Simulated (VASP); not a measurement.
# Si62As (a cell with a defect) in VASP: single point with PBE

Aim: the single point of Si62As (a cell with a defect) with PBE.

Everything below comes from runs of VASP 6.6.1. Logs are shortened: lines on timing, memory, paths and dates and some standing lists are left out, and cuts for length are marked.

## Step 1: The cell of the first run

The cell holds a defect, 63 atoms: a = 10.860 Å, b = 10.860 Å, c = 10.860 Å, α = 90.00°, β = 90.00°, γ = 90.00°.

## Step 2: Single point, PBE, collinear spin

Input file INCAR:

```
PREC     = Accurate       # precision mode
ENCUT    = 400            # plane-wave cutoff, eV
EDIFF    = 1E-6           # SCF threshold, eV
ISMEAR   = 0              # smearing method
SIGMA    = 0.02           # smearing width, eV
LREAL    = Auto         
LASPH    = True           # aspherical terms in the spheres
NELM     = 200            # most SCF steps
ALGO     = Normal         # electronic algorithm
ISIF     = 2              # what is computed and relaxed
LWAVE    = False          # write WAVECAR
LCHARG   = True           # write CHGCAR
ISPIN    = 2              # spin polarisation
MAGMOM   = 0 0 0 0 0 0 0 0 0 0 0 0 0 0 0 0 0.15 0 0 0 0 0 0 0 0 0 0 0 0 0 0 0 0 0 0 0 0 0 0 0 0 0 0 0 0 0 0 0 0 0 0 0 0 0 0 0 0 0 0 0 0 0 0 # initial moments
LORBIT   = 11             # projections on sites
GGA      = PE             # functional
LELF     = True           # ELF
LVHAR    = True         
NBANDS   = 168            # bands
GGA_COMPAT= False
```

Input file KPOINTS:

```
Automatic mesh
0
Gamma
  1 1 1
```

Input file POSCAR:

```
Si62As
1.0
   10.8600000000      0.0000000000      0.0000000000
    0.0000000000     10.8600000000      0.0000000000
    0.0000000000      0.0000000000     10.8600000000
Si As
62 1
Direct
    0.5035745856     -0.0042546041      0.0005564457
    0.6249129834      0.1241189687      0.1250870166
    0.7497034991      0.2492386740      0.0002965009
    0.8727023020      0.3761092081      0.1248861878
    0.7494435543     -0.0042546041      0.2464254144
    0.8745698895      0.1237212707      0.3731333333
   -0.0005770718     -0.0005770718     -0.0008075506
    0.1251890424      0.1251890424      0.1245308471
    0.2500194291      0.2500194291      0.0002122468
    0.3745259669      0.3745259669      0.1266679558
    0.4999151934      0.4999151934      0.0036116943
    0.8725917127      0.8725917127      0.1170192449
    0.2499219153     -0.0012029466      0.2492679558
    0.3744972376      0.1238091160      0.3755027624
    0.4992401473      0.2484097606      0.2507598527
    0.6233320442      0.3745259669      0.3754740331
    0.7463883057      0.4999151934      0.2500848066
    0.8727023020      0.6251138122      0.3738907919
    0.5007320442     -0.0012029466      0.5000780847
    0.6254691529      0.1251890424      0.6248109576
    0.7497877532      0.2500194291      0.4999805709
    0.8745698895      0.3768666667      0.6262787293
    0.7508075506     -0.0005770718      0.7505770718
    0.8753546041      0.1257266114      0.8746453959
   -0.0042546041      0.5035745856      0.0005564457
    0.1241189687      0.6249129834      0.1250870166
    0.2492386740      0.7497034991      0.0002965009
    0.3761092081      0.8727023020      0.1248861878
   -0.0012029466      0.2499219153      0.2492679558
    0.1238091160      0.3744972376      0.3755027624
    0.2484097606      0.4992401473      0.2507598527
    0.3745259669      0.6233320442      0.3754740331
    0.4999151934      0.7463883057      0.2500848066
    0.6251138122      0.8727023020      0.3738907919
   -0.0000613260     -0.0000613260      0.4990638122
    0.1252375691      0.1252375691      0.6247624309
    0.2497375691      0.2497375691      0.5002624309
    0.3744972376      0.3744972376      0.6261908840
    0.4992401473      0.4992401473      0.5015902394
    0.6249129834      0.6249129834      0.6258810313
    0.7497034991      0.7497034991      0.5007613260
    0.8753546041      0.8753546041      0.6242733886
    0.2509361878     -0.0000613260      0.7500613260
    0.3768666667      0.1237212707      0.8754301105
    0.5007320442      0.2499219153      0.7512029466
    0.6251138122      0.3761092081      0.8772976980
    0.7494435543      0.5035745856      0.7542546041
    0.8725917127      0.6329807551      0.8774082873
   -0.0042546041      0.7494435543      0.2464254144
    0.1237212707      0.8745698895      0.3731333333
   -0.0012029466      0.5007320442      0.5000780847
    0.1251890424      0.6254691529      0.6248109576
    0.2500194291      0.7497877532      0.4999805709
    0.3768666667      0.8745698895      0.6262787293
   -0.0000613260      0.2509361878      0.7500613260
    0.1237212707      0.3768666667      0.8754301105
    0.2499219153      0.5007320442      0.7512029466
    0.3761092081      0.6251138122      0.8772976980
    0.5035745856      0.7494435543      0.7542546041
    0.6329807551      0.8725917127      0.8774082873
   -0.0005770718      0.7508075506      0.7505770718
    0.1257266114      0.8753546041      0.8746453959
    0.6388018416      0.6388018416      0.1111981584
```

Potentials or basis: VASP PAW PBE potentials, release 64 (Si, As).

Run with:

```bash
$ cat potpaw_PBE.64/Si/POTCAR potpaw_PBE.64/As/POTCAR > POTCAR
$ mpirun -np 1 vasp_gam > vasp.out
```

OUTCAR:

```text
PREC = Accurate
   ENCUT = 400
   EDIFF = 1E-6
   ISMEAR = 0
   LREAL = Auto
   LASPH = True
   NELM = 200
   ISIF = 2
   ISPIN = 2
   LORBIT = 11
   GGA = PE

 ion  position               nearest neighbor table
   1  0.504  0.996  0.001-   2 2.35  28 2.35  60 2.36  44 2.38
   2  0.625  0.124  0.125-   1 2.35   5 2.35   3 2.35  15 2.36
   3  0.750  0.249  0.000-   4 2.35  46 2.35   2 2.35  24 2.35
   4  0.873  0.376  0.125-   3 2.35  25 2.35  17 2.35  29 2.36
   5  0.749  0.996  0.246-   2 2.35  34 2.35  12 2.36   6 2.38
   6  0.875  0.124  0.373-  29 2.35  35 2.35  21 2.37   5 2.38
   7  0.999  0.999  0.999-  12 2.33  24 2.35  62 2.35   8 2.36
   8  0.125  0.125  0.125-   9 2.34  13 2.36  29 2.36   7 2.36
   9  0.250  0.250  0.000-   8 2.34  10 2.35  44 2.37  56 2.37
  10  0.375  0.375  0.127-  11 2.34  15 2.35  31 2.35   9 2.35
  11  0.500  0.500  0.004-  10 2.34  46 2.35  58 2.35  63 2.43
  12  0.873  0.873  0.117-   7 2.33   5 2.36  49 2.36
  13  0.250  0.999  0.249-  50 2.35  14 2.36   8 2.36  28 2.36
  14  0.374  0.124  0.376-  15 2.35  37 2.35  19 2.36  13 2.36
  15  0.499  0.248  0.251-  14 2.35  10 2.35  16 2.35   2 2.36
  16  0.623  0.375  0.375-  17 2.34  15 2.35  39 2.35  21 2.35
  17  0.746  0.500  0.250-  16 2.34   4 2.35  18 2.35  63 2.43
[... 32 lines left out ...]
  50  0.124  0.875  0.373-  13 2.35  35 2.35  53 2.37  49 2.38
  51  0.999  0.501  0.500-  22 2.35  30 2.36  52 2.36  18 2.36
  52  0.125  0.625  0.625-  53 2.34  51 2.36  57 2.36  61 2.36
  53  0.250  0.750  0.500-  52 2.34  32 2.35  50 2.37  54 2.37
  54  0.377  0.875  0.626-  19 2.35  43 2.35  53 2.37  59 2.38
  55  1.000  0.251  0.750-  24 2.35  22 2.35  56 2.35  36 2.36
  56  0.124  0.377  0.875-  57 2.35  55 2.35   9 2.37  25 2.38
  57  0.250  0.501  0.751-  56 2.35  38 2.36  52 2.36  58 2.36
  58  0.376  0.625  0.877-  27 2.35  59 2.35  11 2.35  57 2.36
  59  0.504  0.749  0.754-  40 2.35  58 2.35  60 2.36  54 2.38
  60  0.633  0.873  0.877-  23 2.33   1 2.36  59 2.36
  61  0.999  0.751  0.751-  48 2.33  42 2.35  62 2.35  52 2.36
  62  0.126  0.875  0.875-  43 2.35  27 2.35   7 2.35  61 2.35
  63  0.639  0.639  0.111-  11 2.43  17 2.43  33 2.43

  LATTYP: Found a simple cubic cell.
 ALAT       =    10.8600000000

  Lattice vectors:

 A1 = (  10.8600000000,   0.0000000000,   0.0000000000)
 A2 = (   0.0000000000,  10.8600000000,   0.0000000000)
 A3 = (   0.0000000000,   0.0000000000,  10.8600000000)

Analysis of symmetry for initial positions (statically):
=====================================================================
 Subroutine PRICEL returns:
 Original cell was already a primitive cell.

 Routine SETGRP: Setting up the symmetry group for a
 simple cubic supercell.

 Subroutine GETGRP returns: Found  6 space group operations
[... 276 lines left out ...]
  ---------------------------------------------------
  free energy    TOTEN  =      -332.01010309 eV

  energy without entropy =     -332.00095377  energy(sigma->0) =     -332.00552843

 E-fermi :   6.2473     XC(G=0):  -9.3433

 val. band max:        6.2381391470   @ k =   0.0000   0.0000   0.0000
 cond. band min:       6.2564557853   @ k =   0.0000   0.0000   0.0000
 fundamental gap:      0.0183166382
 Fermi energy:         6.2472974661

 spin component 1

 k-point     1 :       0.0000    0.0000    0.0000
  band No.  band energies     occupation
      1      -6.3465      1.00000
      2      -5.7830      1.00000
      3      -5.1709      1.00000
      4      -5.1692      1.00000
      5      -5.1568      1.00000
      6      -5.1519      1.00000
[... 130 lines left out ...]
    137       6.8456      0.00000
    138       6.9374      0.00000
 Fermi energy:         6.2472974661

 spin component 2

 k-point     1 :       0.0000    0.0000    0.0000
  band No.  band energies     occupation
      1      -6.3355      1.00000
      2      -5.7738      1.00000
      3      -5.1600      1.00000
      4      -5.1584      1.00000
      5      -5.1464      1.00000
      6      -5.1365      1.00000
[... 130 lines left out ...]
    137       6.8571      0.00000
    138       6.9537      0.00000
 [bands above 138 left out]

------------------------ aborting loop because EDIFF is reached ----------------------------------------

  FORCE on cell =-STRESS in cart. coord.  units (eV):
  Direction    XX          YY          ZZ          XY          YZ          ZX
  --------------------------------------------------------------------------------------
  -------------------------------------------------------------------------------------
  Total       17.1124806     16.2929772     16.2929772      3.5899042     -4.5209041     -3.5899038
  in kB       21.4059287     20.3808155     20.3808155      4.4905958     -5.6551796     -4.4905953
  external PRESSURE =      20.7225199 kB  Pullay stress =       0.0000000 kB

 VOLUME and BASIS-vectors are now :
 -----------------------------------------------------------------------------
  energy-cutoff  :      400.00
  volume of cell :     1280.82
      direct lattice vectors                 reciprocal lattice vectors
    10.860000000  0.000000000  0.000000000     0.092081031  0.000000000  0.000000000
     0.000000000 10.860000000  0.000000000     0.000000000  0.092081031  0.000000000
     0.000000000  0.000000000 10.860000000     0.000000000  0.000000000  0.092081031

 POSITION                                       TOTAL-FORCE (eV/Angst)
 -----------------------------------------------------------------------------------
      5.46882     10.81379      0.00604        -0.071032      0.048967     -0.032460
      6.78655      1.34793      1.35845         0.019905     -0.006231      0.009425
      8.14178      2.70673      0.00322         0.002965     -0.001398      0.003100
      9.47755      4.08455      1.35626         0.001715     -0.006661      0.010193
      8.13896     10.81379      2.67618        -0.048122      0.003875     -0.041297
      9.49783      1.34361      4.05223         0.052427     -0.015518      0.002517
[... 55 lines left out ...]
      1.36539      9.50635      9.49865         0.014430      0.013557     -0.013557
      6.93739      6.93739      1.20761         0.026984     -0.009591      0.009591
 -----------------------------------------------------------------------------------
    total drift:                                0.005991      0.005985     -0.005986

  FREE ENERGIE OF THE ION-ELECTRON SYSTEM (eV)
  ---------------------------------------------------
  free  energy   TOTEN  =      -332.0101030930 eV

  energy  without entropy=     -332.0009537661  energy(sigma->0) =     -332.00552843

 total charge

# of ion       s       p       d       tot
------------------------------------------
    1        0.741   0.945   0.000   1.685
    2        0.739   0.961   0.000   1.700
    3        0.737   0.962   0.000   1.700
    4        0.739   0.958   0.000   1.698
    5        0.742   0.942   0.000   1.684
    6        0.745   0.940   0.000   1.686
[... 55 lines left out ...]
   62        0.740   0.961   0.000   1.701
   63        1.278   1.469   0.037   2.784
--------------------------------------------------
tot         47.298  60.273   0.037 107.608

 magnetization (x)

# of ion       s       p       d       tot
------------------------------------------
    1        0.000   0.008   0.000   0.008
    2       -0.000   0.001   0.000   0.001
    3       -0.000  -0.001   0.000  -0.001
    4        0.001  -0.000   0.000   0.001
    5       -0.000   0.003   0.000   0.003
    6        0.001   0.002   0.000   0.003
[... 55 lines left out ...]
   62        0.001  -0.000   0.000   0.001
   63       -0.001   0.006   0.001   0.006
--------------------------------------------------
tot          0.079   0.273   0.001   0.353
```

Wall time 29 min (1 thread of Intel Xeon 8259CL, shared host); peak memory 1.1 GiB.

Results:

* Free energy: -332.0101 eV
* Pressure: 2.1 GPa
* Largest force: 0.092 eV/Å
* Net moment: 1.00 μB per cell
* Site moments: Si +0.01, +0.00, -0.00, +0.05, +0.11 (each value once); As +0.01 μB
* Valence electrons inside the program's atomic spheres: Si 1.69, 1.70, 1.68, 1.67, 1.64, 1.65 (each value once); As 2.78

Forces on the atoms (eV/Å):
```
Si  -0.071  0.049 -0.032
Si   0.020 -0.006  0.009
Si   0.003 -0.001  0.003
Si   0.002 -0.007  0.010
Si  -0.048  0.004 -0.041
Si   0.052 -0.016  0.003
Si  -0.019  0.020 -0.011
Si   0.020 -0.011  0.024
Si  -0.011  0.012 -0.035
Si   0.007 -0.016  0.014
Si  -0.042  0.000  0.006
Si   0.050 -0.065 -0.006
Si  -0.002  0.014 -0.007
Si   0.014 -0.012  0.010
Si  -0.014 -0.003 -0.001
Si   0.033 -0.012  0.012
Si  -0.005  0.011 -0.011
Si   0.002 -0.010  0.007
Si  -0.017  0.018  0.001
Si   0.056 -0.001  0.001
Si  -0.076  0.008 -0.008
Si   0.052 -0.003  0.016
Si  -0.024  0.032 -0.032
Si  -0.005 -0.009 -0.009
Si  -0.011 -0.008 -0.008
Si   0.014 -0.019  0.019
Si   0.009 -0.004  0.004
Si   0.010  0.003  0.004
Si  -0.019 -0.003 -0.008
Si   0.019 -0.006  0.006
Si   0.001  0.012 -0.012
Si   0.007 -0.014  0.016
Si  -0.042 -0.006  0.000
Si   0.013  0.003  0.012
Si  -0.020  0.001  0.001
Si   0.020 -0.009  0.009
Si  -0.012  0.004 -0.004
Si   0.014 -0.010  0.012
Si  -0.014  0.001  0.003
Si   0.020 -0.009  0.006
Si   0.003 -0.003  0.001
Si  -0.005  0.009  0.009
Si  -0.002  0.017 -0.017
Si   0.014 -0.023  0.040
Si  -0.017 -0.001 -0.018
Si   0.013 -0.012 -0.003
Si  -0.048  0.041 -0.004
Si   0.050  0.006  0.065
Si  -0.011  0.008  0.008
Si   0.020  0.002  0.002
Si  -0.019  0.008  0.003
Si   0.020 -0.024  0.011
Si  -0.011  0.035 -0.012
Si   0.014 -0.040  0.023
Si  -0.020 -0.001 -0.001
Si   0.020 -0.002 -0.002
Si  -0.002  0.007 -0.014
Si   0.010 -0.004 -0.003
Si  -0.071  0.032 -0.049
Si   0.033 -0.003  0.003
Si  -0.019  0.011 -0.020
Si   0.014  0.014 -0.014
As   0.027 -0.010  0.010
```

Stress tensor (GPa, compression positive):
```
 2.14  0.45 -0.45
 0.45  2.04 -0.57
-0.45 -0.57  2.04
```

Levels at points of the mesh, in eV from the Fermi level:
Spin up:
| k point | band 124 | band 125 | band 126 | band 127 | band 128 | band 129 | band 130 | band 131 |
| --- | --- | --- | --- | --- | --- | --- | --- | --- |
| (0.00, 0.00, 0.00) | -0.86 | -0.85 | -0.42 | -0.01 | 0.01 | 0.18 | 0.18 | 0.19 |
Spin down:
| k point | band 122 | band 123 | band 124 | band 125 | band 126 | band 127 | band 128 | band 129 | band 130 | band 131 |
| --- | --- | --- | --- | --- | --- | --- | --- | --- | --- | --- |
| (0.00, 0.00, 0.00) | -1.70 | -1.07 | -0.82 | -0.80 | -0.38 | 0.11 | 0.16 | 0.19 | 0.20 | 0.20 |

Caveat: the k points lie up to 0.58 Å⁻¹ apart.
